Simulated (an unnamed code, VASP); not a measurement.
One calculation of TaBe, two programs

INCAR

```
ALGO = Normal
EDIFF = 1E-7
EDIFFG = -0.04
ENCUT = 600
GGA = PE
IBRION = 2
ISIF = 3
ISMEAR = 0
LASPH = T
LCHARG = F
LREAL = F
LWAVE = F
NELM = 80
NSW = 90
PREC = Accurate
SIGMA = 0.1
```

Contents of KPOINTS:

```
k-points
0
Gamma
  6 6 6
```

POSCAR

```
TaBe
1.0
    0.0000000000      2.9655193710      2.9655193710
    2.9655193710      0.0000000000      2.9655193710
    2.9655193710      2.9655193710      0.0000000000
Ta Be
2 2
Direct
    0.5000000000      0.5000000000      0.5000000000
    0.7500000000      0.7500000000      0.7500000000
    0.0000000000      0.0000000000      0.0000000000
    0.2500000000      0.2500000000      0.2500000000
```

Input for the unnamed code:

```yaml
crystal:
  lattice:
    - [0.0, 2.965519371, 2.965519371]
    - [2.965519371, 0.0, 2.965519371]
    - [2.965519371, 2.965519371, 0.0]
  atoms:
    - { symbol: Ta, position: [0.5, 0.5, 0.5] }
    - { symbol: Ta, position: [0.75, 0.75, 0.75] }
    - { symbol: Be, position: [0.0, 0.0, 0.0] }
    - { symbol: Be, position: [0.25, 0.25, 0.25] }
basis:
  ecutwfc: 420
kpoints:
  mp_grid: { grid: [6, 6, 6] }
hamiltonian:
  xc: pbe
scf:
  occupations: { method: gaussian, width: 0.1 }
  lower_state_search: "off"
output:
  forces: true
  stress: true
  eigenvalues: true
relax:
  adjacent_minimum: "off"
  f_tol: 0.04
  max_steps: 70
  cell: { stress_tol: 0.4 }
```

Alike in both runs: task relaxation of cell and atoms; functional PBE; k mesh 6 × 6 × 6; occupations gaussian, width 0.1 eV; no spin polarisation.

|  | VASP | unnamed code |
| --- | --- | --- |
| version | VASP 6.6.1 | unnamed code |
| potentials or method | VASP PAW PBE potentials, release 64 (Ta_pv, Be) | scalar-relativistic, plane waves, PAW |
| plane-wave cutoff (eV) | 600 | 420 |
| valence electrons in the cell | 26 | 30 |

```csv
,VASP,unnamed code,unnamed code less VASP
"gap on the k mesh at the Fermi level, each at its own relaxed structure (eV)",none,none,-
relaxed volume (Å³/atom),14.43,14.39,-0.044
relaxed length of the cell vector where the two differ most in proportion (Å),4.338,4.334,-0.0044
```

A gap of «none» marks a metal or a gap that the smearing closes. VASP's potentials hold 26 valence electrons a cell and the unnamed code's 30, so a difference there can come from the potentials and not from the codes.

Spin-orbit coupling is off throughout.

Run times:

|  | unnamed code | VASP |
| --- | --- | --- |
| wall time | 5.4 s | not given |
| run on | 1 thread | 1 core |
| processor | Arm Neoverse V2 | virtual AMD Turin |
| launch command | `dft run input.yaml --threads 1 --pin off --max-ram 2560MiB --backend cpu --events-out ev --progress --plain --runs-dir out` | `mpirun -np 1 vasp_std > vasp.out` |

Each run was timed once on a shared host, so it is rough. The unnamed code's time covers its whole relaxation, of 5 steps. The unnamed code was a development build.
